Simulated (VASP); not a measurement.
Mg, 1 atom in the cell. The structure is cubic, space group Fm-3m (No. 225). Conventional cell: a = 4.064 Å, b = 4.064 Å, c = 4.064 Å, α = 90.00°, β = 90.00°, γ = 90.00°. Within 3.8 Å of Mg (site symmetry m-3m) lie 12 Mg at 2.87 Å. This isn't the form of Mg at room conditions, which is hcp.

| Quantity | Value |
| --- | --- |
| Program | VASP 6.6.1 |
| Task | single point |
| Functional | PBEsol |
| Potentials or basis | VASP PAW PBE potentials, release 64 (Mg) |
| Cutoff | 600 eV |
| k mesh | 7 × 7 × 7 |
| Occupations | methfessel-paxton, width 0.1 eV |
| Spin | no spin polarisation |
| Dipole correction | no |
| Further INCAR settings | ALGO = Normal; EDIFF = 1e-06; NBANDS = 7 |

Potentials or basis: VASP PAW PBE potentials, release 64 (Mg).

Run with:

```sh
$ cat potpaw_PBE.64/Mg/POTCAR > POTCAR
$ mpirun -np 1 vasp_std > vasp.out
```

Hardware: 1 thread of Intel(R) Xeon(R) Platinum 8375C CPU @ 2.90GHz (Ice Lake), on a shared host.

Question: Estimate the wall time of this run.

Answer: Run time: 2.2 s on 1 thread of Intel(R) Xeon(R) Platinum 8375C CPU @ 2.90GHz (Ice Lake), with other jobs on the host, peak memory 0.13 GiB. Counts: scf iterations 9, k points 20.
